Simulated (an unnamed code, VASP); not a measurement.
**One calculation of Hf2CO2, two programs**

INCAR

```
SYSTEM = Hf2CO2
ALGO     = Normal         ! electronic algorithm
DIPOL    = 0.5 0.5 0.617
EDIFF    = 1E-6           ! SCF threshold, eV
ENCUT    = 520            ! plane-wave cutoff, eV
GGA      = PS             ! functional
GGA_COMPAT= .FALSE.      
IDIPOL   = 3            
ISIF     = 2              ! what is computed and relaxed
ISMEAR   = 0              ! smearing method
LASPH    = .TRUE.         ! aspherical terms in the spheres
LCHARG   = .FALSE.        ! write CHGCAR
LDIPOL   = .TRUE.       
LREAL    = .FALSE.        ! projectors in reciprocal space
LWAVE    = .FALSE.        ! write WAVECAR
NBANDS   = 26             ! bands
NELM     = 120            ! most SCF steps
NELMDL   = -8           
PREC     = Accurate       ! precision mode
SIGMA    = 0.04           ! smearing width, eV
```

KPOINTS

```
k-points
0
G
  12 12 1
  0 0 0
```

POSCAR

```
Hf2CO2
1.0
    3.2124732425      0.0000000000      0.0000000000
   -1.6062366212      2.7820834370      0.0000000000
    0.0000000000      0.0000000000     25.9000000000
O Hf C
2 2 1
Direct
    0.0000000000      0.0000000000      0.5275161157
    0.3333333333      0.6666666667      0.7068473144
    0.3333333333      0.6666666667      0.5638438955
    0.0000000000      0.0000000000      0.6704156327
    0.6666666667      0.3333333333      0.6171348198
```

Input for the unnamed code:

```yaml
crystal:
  lattice:
    - [3.2124732425, 0.0, 0.0]
    - [-1.6062366212, 2.782083437, 0.0]
    - [0.0, 0.0, 25.9]
  atoms:
    - { symbol: O, position: [0.0, 0.0, 0.5275161157] }
    - { symbol: Hf, position: [0.3333333333, 0.6666666667, 0.5638438955] }
    - { symbol: C, position: [0.6666666667, 0.3333333333, 0.6171348198] }
    - { symbol: Hf, position: [0.0, 0.0, 0.6704156327] }
    - { symbol: O, position: [0.3333333333, 0.6666666667, 0.7068473144] }
basis:
  ecutwfc: 420
kpoints:
  mp_grid: { grid: [12, 12, 1] }
hamiltonian:
  xc: pbesol
  pseudopotentials: { kind: paw, paw: { folder: soft_1 } }
scf:
  occupations: { method: gaussian, width: 0.04 }
  n_extra_bands: 7
  max_iter: 160
output:
  forces: true
  eigenvalues: true
efield:
  axis: 3
  dipole_correction: true
```

Alike in both runs: task single point; functional PBEsol; k mesh 12 × 12 × 1; occupations gaussian, width 0.04 eV; no spin polarisation.

|  | VASP | unnamed code |
| --- | --- | --- |
| version | VASP 6.6.1 | unnamed code |
| potentials or method | VASP PAW PBE potentials, release 64 (O, Hf_pv, C), cutoff 520 eV | scalar-relativistic, plane waves, PAW |
| valence electrons in the cell | 36 | 68 |

The unnamed code gave:

| Property | Result |
| --- | --- |
| gap on the k mesh at the Fermi level (eV) | 0.81 |
| least direct gap on the mesh (eV) | 1.96 |
| rms of the force components (eV/Å) | 0.072 |

Problem. Which values does VASP return?

Solution. gap on the k mesh at the Fermi level (eV): 0.85; least direct gap on the mesh (eV): 1.97; rms of the force components (eV/Å): 0.069.

VASP's potentials were made for PBE, not for PBEsol, and the unnamed code warns of the same on its side. With one functional, cell and mesh, what is left measures potentials, basis and numerics. VASP's potentials hold 36 valence electrons a cell and the unnamed code's 68, so a difference there can come from the potentials and not from the codes.

Spin-orbit coupling is off throughout.

Time and hardware:

- unnamed code: 17 s of wall time on 2 threads of an Intel Xeon Platinum 8259CL (Skylake/Cascade Lake), started by `dft run input.yaml --threads 2 --pin off --max-ram 5120MiB --backend cpu --events-out ev --progress --plain --runs-dir out`.

Each time is that of a single run on a host shared with other jobs, which can slow it. A run may also have computed things that aren't shown. The unnamed code was a development build.
